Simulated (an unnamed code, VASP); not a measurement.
# BeTe: VASP beside the unnamed code

```
CELL_PARAMETERS angstrom
0.00000 2.83231 2.83231
2.83231 0.00000 2.83231
2.83231 2.83231 0.00000
ATOMIC_POSITIONS crystal
Be 0.00000 0.00000 0.00000
Te 0.25000 0.25000 0.25000
```

Alike in both runs: task single point; functional HSE06; k mesh 6 × 6 × 6; no spin polarisation.

|  | VASP | unnamed code |
| --- | --- | --- |
| version | VASP 6.6.1 | unnamed code |
| potentials or method | VASP PAW PBE potentials, release 64 (Be, Te) | scalar-relativistic, plane waves, PAW |
| plane-wave cutoff (eV) | 520 | 420 |
| occupations | gaussian, width 0.01 eV | fixed |
| valence electrons in the cell | 8 | 18 |

VASP gave:

| Quantity | Value |
| --- | --- |
| gap on the k mesh at the Fermi level (eV) | 2.68 |
| least direct gap on the mesh (eV) | 4.46 |
| pressure (GPa) | -1.2 |

Estimate the unnamed code's values.

gap on the k mesh at the Fermi level (eV): 2.70; least direct gap on the mesh (eV): 4.48; pressure (GPa): -1.0.

VASP's potentials hold 8 valence electrons a cell and the unnamed code's 18, so a difference there can come from the potentials and not from the codes. The unnamed code's warnings: stress exchange threshold loose, stress scf threshold loose.

Spin-orbit coupling is off throughout.

How long it took:

- unnamed code: 25 s of wall time on 4 threads of an AMD EPYC 7R13 (Zen 3), started by `dft run input.yaml --threads 4 --pin off --max-ram 10240MiB --backend cpu --events-out ev --progress --plain --runs-dir out`.

Each time is that of a single run on a shared host, so it is rough. A run may also have computed things that aren't shown. The unnamed code was a development build. These times show the scale of the cost.
